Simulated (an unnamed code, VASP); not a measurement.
## SnSe in VASP and in the unnamed code

```
Sn Se
1.0
     0.00000    3.36398    3.36398
     3.36398    0.00000    3.36398
     3.36398    3.36398    0.00000
Sn Se
1 1
Direct
  0.00000 0.00000 0.00000
  0.25000 0.25000 0.25000
```

Alike in both runs: task single point; functional r2SCAN; k mesh 6 × 6 × 6; occupations fermi-dirac, width 0.02 eV; no spin polarisation.

|  | VASP | unnamed code |
| --- | --- | --- |
| version | VASP 6.6.1 | unnamed code |
| potentials or method | VASP PAW PBE potentials, release 64 (Sn_d, Se) | plane waves, PAW |
| plane-wave cutoff (eV) | 520 | 500 |
| valence electrons in the cell | 20 | 30 |

|  | VASP | unnamed code | unnamed code less VASP |
| --- | --- | --- | --- |
| pressure (GPa) | 0.0 | 0.0 | 0.00 |

VASP's potentials were made for PBE, not for r2SCAN. The functional is the same, so the differences come from potentials, cutoffs and numerics. VASP's potentials hold 20 valence electrons a cell and the unnamed code's 30, so a difference there can come from the potentials and not from the codes.

How long it took:

|  | VASP | unnamed code |
| --- | --- | --- |
| wall time | not given | 2.9 s |
| run on | 1 core | 2 threads |
| processor | Intel Xeon 6975P-C (Granite Rapids) | Arm Neoverse V2 |
| launch command | `mpirun -np 1 vasp_std > vasp.out` | `dft run input.yaml --threads 2 --pin off --max-ram 2764MiB --backend cpu --events-out ev --progress --plain --runs-dir out` |

Each time is that of a single run on a shared host, so it is rough. A time includes anything else that the run computed. The unnamed code was a development build.
